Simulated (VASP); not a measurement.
# MgO in VASP: further runs

The runs below take MgO through single point, with PBE+D3(BJ).

Program: VASP 6.6.1. These are calculated values, not measurements. Logs are shortened: lines on timing, memory, paths and dates and some standing lists are left out, and cuts for length are marked.

**1. The cell of the first run**

The cell holds a slab with vacuum, 2 atoms: a = 3.299 Å, b = 3.299 Å, c = 28.000 Å, α = 90.00°, β = 90.00°, γ = 120.00°.

**2. Single point, PBE+D3(BJ)**

Contents of INCAR:

```
SYSTEM = MgO
PREC = Accurate
ENCUT = 520
EDIFF = 1E-6
ISMEAR = 0
SIGMA = 0.02
LREAL = .False.
LASPH = .True.
NELM = 120
ALGO = Normal
ISIF = 2
LWAVE = .False.
LCHARG = .False.
LDIPOL = .True.
IDIPOL = 3
DIPOL = 0.5 0.5 0.500
GGA = PE
IVDW = 12
NBANDS = 11
GGA_COMPAT = .False.
NELMDL = -8
```

Contents of KPOINTS:

```
regular mesh
0
Gamma
  9 9 1
  0 0 0
```

Contents of POSCAR:

```
MgO
1.0
    3.2990000000      0.0000000000      0.0000000000
   -1.6495000000      2.8570178071      0.0000000000
    0.0000000000      0.0000000000     28.0000000000
Mg O
1 1
Direct
    0.3333333333      0.6666666667      0.5000000000
    0.6666666667      0.3333333333      0.5000000000
```

Potentials or basis: VASP PAW PBE potentials, release 64 (Mg, O).

Run with:

```console
> cat potpaw_PBE.64/Mg/POTCAR potpaw_PBE.64/O/POTCAR > POTCAR
> mpirun -np 1 vasp_std > vasp.out
```

OUTCAR:

```text
SYSTEM = MgO
   PREC = Accurate
   ENCUT = 520
   EDIFF = 1E-6
   ISMEAR = 0
   LREAL = .False.
   LASPH = .True.
   NELM = 120
   ISIF = 2
   GGA = PE
   IVDW = 12
   NELMDL = -8
 IVDW          = 12

 ion  position               nearest neighbor table
   1  0.333  0.667  0.500-   2 1.90   2 1.90   2 1.90
   2  0.667  0.333  0.500-   1 1.90   1 1.90   1 1.90

  LATTYP: Found a hexagonal cell.
 ALAT       =     3.2990000000
 C/A-ratio  =     8.4874204304

  Lattice vectors:

 A1 = (   3.2990000000,   0.0000000000,   0.0000000000)
 A2 = (  -1.6495000000,   2.8570178071,   0.0000000000)
 A3 = (   0.0000000000,   0.0000000000,  28.0000000000)

Analysis of symmetry for initial positions (statically):
=====================================================================
 Subroutine PRICEL returns:
 Original cell was already a primitive cell.

 Routine SETGRP: Setting up the symmetry group for a
 hexagonal supercell.

 Subroutine GETGRP returns: Found 12 space group operations
 (whereof 12 operations were pure point group operations)
 out of a pool of 24 trial point group operations.

The static configuration has the point symmetry D_3h.

Analysis of symmetry for dynamics (positions and initial velocities):
=====================================================================
 Subroutine PRICEL returns:
 Original cell was already a primitive cell.

 Routine SETGRP: Setting up the symmetry group for a
 hexagonal supercell.

 Subroutine GETGRP returns: Found 12 space group operations
 (whereof 12 operations were pure point group operations)
 out of a pool of 24 trial point group operations.

The dynamic configuration has the point symmetry D_3h.

 Subroutine INISYM returns: Found 12 space group operations
 (whereof 12 operations are pure point group operations),
 and found     1 'primitive' translations

----------------------------------------------------------------------------------------

                                     Primitive cell

  volume of cell :     263.9084

  direct lattice vectors                    reciprocal lattice vectors
     3.299000000  0.000000000  0.000000000     0.303122158  0.175007660  0.000000000
    -1.649500000  2.857017807  0.000000000     0.000000000  0.350015319  0.000000000
     0.000000000  0.000000000 28.000000000     0.000000000  0.000000000  0.035714286

  length of vectors
     3.299000000  3.299000000 28.000000000     0.350015319  0.350015319  0.035714286

  position of ions in fractional coordinates (direct lattice)
     0.333333333  0.666666667  0.500000000
     0.666666667  0.333333333  0.500000000

  ion indices of the primitive-cell ions
   primitive index   ion index
                 1           1
                 2           2

----------------------------------------------------------------------------------------

 KPOINTS: regular mesh

Automatic generation of k-mesh.
 Grid dimensions read from file:
 generate k-points for:    9    9    1

 Generating k-lattice:

  Cartesian coordinates                     Fractional coordinates (reciprocal lattice)
     0.033680240  0.019445296  0.000000000     0.111111111  0.000000000  0.000000000
     0.000000000  0.038890591  0.000000000     0.000000000  0.111111111  0.000000000
     0.000000000  0.000000000  0.035714286     0.000000000  0.000000000  1.000000000

  Length of vectors
     0.038890591  0.038890591  0.035714286

  Shift w.r.t. Gamma in fractional coordinates (k-lattice)
     0.000000000  0.000000000  0.000000000

 Subroutine IBZKPT returns following result:
 ===========================================

 Found     12 irreducible k-points:

 Following reciprocal coordinates:
            Coordinates               Weight
  0.000000  0.000000  0.000000      1.000000
  0.111111 -0.000000  0.000000      6.000000
  0.222222 -0.000000  0.000000      6.000000
  0.333333 -0.000000  0.000000      6.000000
  0.444444 -0.000000  0.000000      6.000000
  0.111111  0.111111  0.000000      6.000000
  0.222222  0.111111  0.000000     12.000000
  0.333333  0.111111  0.000000     12.000000
  0.444444  0.111111  0.000000      6.000000
  0.222222  0.222222  0.000000      6.000000
  0.333333  0.222222  0.000000     12.000000
  0.333333  0.333333  0.000000      2.000000
   k-points           NKPTS =     12   k-points in BZ     NKDIM =     12   number of bands    NBANDS=     11
   number of dos      NEDOS =    301   number of ions     NIONS =      2
   total plane-waves  NPLWV = 164640
   dimension x,y,z NGX =    28 NGY =   28 NGZ =  210
   dimension x,y,z NGXF=    56 NGYF=   56 NGZF=  420
   ions per type =               1   1
   NGX,Y,Z   is equivalent  to a cutoff of  14.11, 14.11, 12.47 a.u.
   NGXF,Y,Z  is equivalent  to a cutoff of  28.22, 28.22, 24.94 a.u.
 SYSTEM =  MgO
   PREC   = accura    normal or accurate (medium, high low for compatibility)
   ISTART =      0    job   : 0-new  1-cont  2-samecut
   ICHARG =      2    charge: 1-file 2-atom 10-const
   ISPIN  =      1    spin polarized calculation?
   LNONCOLLINEAR =      F non collinear calculations
   LSORBIT =      F    spin-orbit coupling
   LASPH  =      T    aspherical Exc in radial PAW
   ENCUT  =  520.0 eV  38.22 Ry    6.18 a.u.   6.13  6.13 52.06*2*pi/ulx,y,z
   NELM   =    120;   NELMIN=  2; NELMDL= -8     # of ELM steps
   EDIFF  = 0.1E-05   stopping-criterion for ELM
   LREAL  =      F    real-space projection
   EDIFFG = 0.1E-04   stopping-criterion for IOM
   NSW    =      0    number of steps for IOM
   IBRION =     -1    ionic relax: 0-MD 1-quasi-New 2-CG
   NFREE  =      0    steps in history (QN), initial steepest desc. (CG)
   ISIF   =      2    stress and relaxation
   ISYM   =      2    0-nonsym 1-usesym 2-fastsym
   POTIM  = 0.5000    time-step for ionic-motion
   TEBEG  =    0.0;   TEEND  =   0.0 temperature during run
   PSTRESS=    0.0 pullay stress
   NELECT =       8.0000    total number of electrons
   NUPDOWN=      -1.0000    fix difference up-down
   EMIN   =  10.00;   EMAX   =-10.00  energy-range for DOS
   EFERMI =   0.00;   METHOD = LEGACY
   ISMEAR =     0;   SIGMA  =   0.02  broadening in eV -4-tet -1-fermi 0-gaus
   EFERMI_NEDOS =   21; number of points for ismear=-14 and -15
   IALGO  =     38    algorithm
   IMIX   =      4    mixing-type and parameters
     AMIX     =   0.40;   BMIX     =  1.00
     AMIX_MAG =   1.60;   BMIX_MAG =  1.00
  volume/ion in A,a.u.               =     131.95       890.47
  Fermi-wavevector in a.u.,A,eV,Ry     =   0.510451  0.964612  3.545132  0.260560
  Thomas-Fermi vector in A             =   1.523459
   LORBIT       =      0    0 simple, 1 ext, 2 COOP (PROOUT), +10 PAW based schemes
   GGA     = PE    functional components
   LHFCALC =     F    Hartree Fock is set to
   AEXX    =    0.0000 exact exchange contribution
   IVDW    =    12    specifies the selected vdW correction
   LEPSILON=     F    determine dielectric tensor
   LRPA    =     F    only Hartree local field effects (RPA)
 non-spin polarized calculation
 Gauss-broadening in eV      SIGMA  =   0.02
  energy-cutoff  :      520.00
  volume of cell :      263.91
 maximum number of plane-waves:      7144
 NGX is ok and might be reduce to    28
   NGX = 13   NGY = 13   NGZ =105

 dipolmoment           0.000000      0.000000      0.000000 electrons x Angstroem

 number of electron       7.9999996 magnetization

 dipolmoment           0.000000      0.000000     -0.000000 electrons x Angstroem

 Free energy of the ion-electron system (eV)
  ---------------------------------------------------
  ext. energy  EPLUGINS =         0.00000000
  ---------------------------------------------------
  free energy    TOTEN  =       -10.98189684 eV

  energy without entropy =      -10.98189684  energy(sigma->0) =      -10.98189684

 E-fermi :  -4.8273     XC(G=0):  -1.3534

 val. band max:       -4.9509225058   @ k =   0.3333   0.3333   0.0000
 cond. band min:      -1.5771377584   @ k =   0.0000   0.0000   0.0000
 fundamental gap:      3.3737847474
 Fermi energy:        -4.8272942195

 k-point     1 :       0.0000    0.0000    0.0000
  band No.  band energies     occupation
      1     -20.2942      2.00000
      2      -5.9036      2.00000
      3      -5.2811      2.00000
      4      -5.2811      2.00000
      5      -1.5771      0.00000
      6       0.0648      0.00000
      7       0.5750      0.00000
      8       0.9191      0.00000
      9       0.9621      0.00000
     10       1.8000      0.00000
     11       1.8536      0.00000

 k-point     2 :       0.1111   -0.0000    0.0000
  band No.  band energies     occupation
      1     -20.2484      2.00000
      2      -5.8150      2.00000
      3      -5.6042      2.00000
      4      -5.3089      2.00000
      5      -1.2107      0.00000
      6       0.2451      0.00000
      7       0.8063      0.00000
      8       1.1358      0.00000
      9       1.2065      0.00000
     10       2.0031      0.00000
     11       2.1020      0.00000

 k-point     3 :       0.2222   -0.0000    0.0000
  band No.  band energies     occupation
      1     -20.1302      2.00000
      2      -6.2660      2.00000
      3      -5.5795      2.00000
      4      -5.3779      2.00000
      5      -0.3307      0.00000
      6       0.7644      0.00000
      7       1.4949      0.00000
      8       1.7861      0.00000
      9       1.9189      0.00000
     10       2.6106      0.00000
     11       2.8222      0.00000
[... 99 lines left out ...]
 k-point    11 :       0.3333    0.2222    0.0000
  band No.  band energies     occupation
      1     -19.8595      2.00000
      2      -6.9372      2.00000
      3      -6.0911      2.00000
      4      -5.0035      2.00000
      5       2.9440      0.00000
      6       2.9787      0.00000
      7       4.3967      0.00000
      8       4.8776      0.00000
      9       4.8982      0.00000
     10       5.2137      0.00000
     11       5.2707      0.00000

 k-point    12 :       0.3333    0.3333    0.0000
  band No.  band energies     occupation
      1     -19.8352      2.00000
      2      -6.6309      2.00000
      3      -6.5432      2.00000
      4      -4.9509      2.00000
      5       3.6931      0.00000
      6       4.0457      0.00000
      7       4.2009      0.00000
      8       4.4958      0.00000
      9       5.4441      0.00000
     10       6.1079      0.00000
     11       6.6614      0.00000

------------------------ aborting loop because EDIFF is reached ----------------------------------------

 vacuum level on the upper side and lower side of the slab       (xc-potential included)        -0.011        -0.011

 Edisp (eV)   -0.15996

 E8    (eV) :    -0.0667

  FORCE on cell =-STRESS in cart. coord.  units (eV):
  Direction    XX          YY          ZZ          XY          YZ          ZX
  --------------------------------------------------------------------------------------
  -------------------------------------------------------------------------------------
  Total      -0.14272    -0.14272    -0.02221     0.00000     0.00000     0.00000
  in kB      -0.86647    -0.86647    -0.13486     0.00000     0.00000     0.00000
  external pressure =       -0.62 kB  Pullay stress =        0.00 kB

 VOLUME and BASIS-vectors are now :
 -----------------------------------------------------------------------------
  energy-cutoff  :      520.00
  volume of cell :      263.91
      direct lattice vectors                 reciprocal lattice vectors
     3.299000000  0.000000000  0.000000000     0.303122158  0.175007660  0.000000000
    -1.649500000  2.857017807  0.000000000     0.000000000  0.350015319  0.000000000
     0.000000000  0.000000000 28.000000000     0.000000000  0.000000000  0.035714286

 POSITION                                       TOTAL-FORCE (eV/Angst)
 -----------------------------------------------------------------------------------
     -0.00000      1.90468     14.00000        -0.000000      0.000000      0.000000
      1.64950      0.95234     14.00000         0.000000      0.000000      0.000000
 -----------------------------------------------------------------------------------
    total drift:                                0.000000     -0.000000      0.000000

  FREE ENERGIE OF THE ION-ELECTRON SYSTEM (eV)
  ---------------------------------------------------
  free  energy   TOTEN  =       -11.1418575530 eV

  energy  without entropy=      -11.1418575530  energy(sigma->0) =      -11.14185755

 vacuum level on the upper side and lower side of the slab         0.576         0.576
```

Run time: 2.1 min. Hardware: 1 thread of Intel Xeon 8259CL, shared host; peak memory 0.42 GiB.

Results:

| Quantity | Value |
| --- | --- |
| Free energy | -11.1419 eV |
| Band gap on the k mesh | 3.37 eV (least direct gap 3.70 eV) |
| Dispersion energy per atom | -0.080 eV |

**3. Single point, PBE+D3(BJ)**

This run uses another cell than the first one.

Contents of INCAR:

```
PREC = Accurate
ENCUT = 520
EDIFF = 1E-6
ISMEAR = 0
SIGMA = 0.02
LREAL = F
LASPH = T
NELM = 120
ALGO = Normal
ISIF = 2
LWAVE = F
LCHARG = F
LDIPOL = T
IDIPOL = 3
DIPOL = 0.5 0.5 0.500
GGA = PE
IVDW = 12
NBANDS = 11
GGA_COMPAT = F
NELMDL = -8
```

Contents of KPOINTS:

```
Automatic mesh
0
Gamma
  9 9 1
```

Contents of POSCAR:

```
MgO
1.0
    3.3840000000      0.0000000000      0.0000000000
   -1.6920000000      2.9306299664      0.0000000000
    0.0000000000      0.0000000000     28.0000000000
Mg O
1 1
Direct
    0.3333333333      0.6666666667      0.5000000000
    0.6666666667      0.3333333333      0.5000000000
```

Potentials or basis: VASP PAW PBE potentials, release 64 (Mg, O).

Run with:

```console
> cat potpaw_PBE.64/Mg/POTCAR potpaw_PBE.64/O/POTCAR > POTCAR
> mpirun -np 1 vasp_std > vasp.out
```

Run time: 77 s. Hardware: 1 thread of Intel Xeon 8481C, shared host; peak memory 0.42 GiB.

It converged, with:

```
Free energy                : -11.0895 eV
Band gap on the k mesh     : 3.17 eV (least direct gap 3.55 eV)
Dispersion energy per atom : -0.076 eV
```

Levels at points of the mesh, in eV from the valence-band top:
```
           k point  band 2  band 3  band 4  band 5  band 6  band 7
(0.00, 0.00, 0.00)   -0.88   -0.39   -0.39    3.17    4.92    5.45
```

**4. Single point, PBE+D3(BJ)**

This run uses another cell than the first one.

Contents of INCAR:

```
PREC = Accurate ; ENCUT = 520
EDIFF = 1E-6 ; ISMEAR = 0
SIGMA = 0.02 ; LREAL = F
LASPH = T ; NELM = 120
ALGO = Normal ; ISIF = 2
LWAVE = F ; LCHARG = F
LDIPOL = T ; IDIPOL = 3
DIPOL = 0.5 0.5 0.500 ; GGA = PE
IVDW = 12 ; NBANDS = 11
GGA_COMPAT = F ; NELMDL = -8
```

Contents of KPOINTS:

```
regular mesh
0
Gamma
  9 9 1
```

Contents of POSCAR:

```
MgO
1.0
    3.2570000000      0.0000000000      0.0000000000
   -1.6285000000      2.8206447401      0.0000000000
    0.0000000000      0.0000000000     28.0000000000
Mg O
1 1
Direct
    0.3333333333      0.6666666667      0.5000000000
    0.6666666667      0.3333333333      0.5000000000
```

Run with:

```console
> cat potpaw_PBE.64/Mg/POTCAR potpaw_PBE.64/O/POTCAR > POTCAR
> mpirun -np 1 vasp_std > vasp.out
```

Wall time 51 s (1 thread of Intel Xeon 8481C, shared host); peak memory 0.34 GiB.

The run converged. Its results:

```
Free energy                : -11.1323 eV
Band gap on the k mesh     : 3.47 eV (least direct gap 3.77 eV)
Dispersion energy per atom : -0.082 eV
```

Levels at points of the mesh, in eV from the valence-band top:
| k point | band 2 | band 3 | band 4 | band 5 | band 6 | band 7 |
| --- | --- | --- | --- | --- | --- | --- |
| (0.00, 0.00, 0.00) | -0.99 | -0.30 | -0.30 | 3.47 | 5.06 | 5.56 |

(Continued in part 2 of 2.)
